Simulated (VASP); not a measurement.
Write the native input for VASP 6.6.1 that does the following.

```yaml
Task: single point
Functional: PBEsol
Potentials_or_basis: VASP PAW PBE potentials, release 64 (Ge_d)
Cutoff: 520 eV
k_mesh: 12 × 12 × 8
Occupations: gaussian, width 0.15 eV
Spin: no spin polarisation
Dipole_correction: no
Further_INCAR_settings: ALGO = Normal; EDIFF = 1e-06; NBANDS = 36
```

The structure of Ge lies in POSCAR:

```
Ge
1.0
    3.9969678642      0.0000000000      0.0000000000
   -1.9984839321      3.4614757085      0.0000000000
    0.0000000000      0.0000000000      6.5963651330
Ge
4
Direct
    0.6666666667      0.3333333333      0.0970215511
    0.3333333333      0.6666666667      0.5288021619
    0.6666666667      0.3333333333      0.4711978381
    0.3333333333      0.6666666667      0.9029784489
```

This cell differs from its parent crystal: atoms displaced along a vibrational mode.

One way to write it, as run:

INCAR

```
SYSTEM = Ge
ALGO     = Normal         ! electronic algorithm
EDIFF    = 1E-6           ! SCF threshold, eV
ENCUT    = 520            ! plane-wave cutoff, eV
GGA      = PS             ! functional
ISIF     = 2              ! what is computed and relaxed
ISMEAR   = 0              ! smearing method
LASPH    = .True.         ! aspherical terms in the spheres
LCHARG   = .False.        ! write CHGCAR
LREAL    = .False.        ! projectors in reciprocal space
LWAVE    = .False.        ! write WAVECAR
NBANDS   = 36             ! bands
NELM     = 100            ! most SCF steps
PREC     = Accurate       ! precision mode
SIGMA    = 0.15           ! smearing width, eV
```

KPOINTS

```
k-points
0
Gamma
  12 12 8
  0 0 0
```

Potentials or basis: VASP PAW PBE potentials, release 64 (Ge_d).

Command:

```sh
$ cat potpaw_PBE.64/Ge_d/POTCAR > POTCAR
$ mpirun -np 1 vasp_std > vasp.out
```

Results of the run:

```json
{
  "Pressure": "1.3 GPa",
  "Largest force": "2.331 eV/Å",
  "Band gap on the k mesh": "zero (bands 28 and 29 overlap by 0.92 eV)"
}
```

Caveat: the cell differs from its parent crystal (atoms displaced along a vibrational mode); the PAW data sets were made with another functional, which shifts forces and pressure a little.

Wall time 6.8 min on 1 thread of AMD EPYC 7R13 Processor (Zen 3) (shared host), peak memory 0.38 GiB.
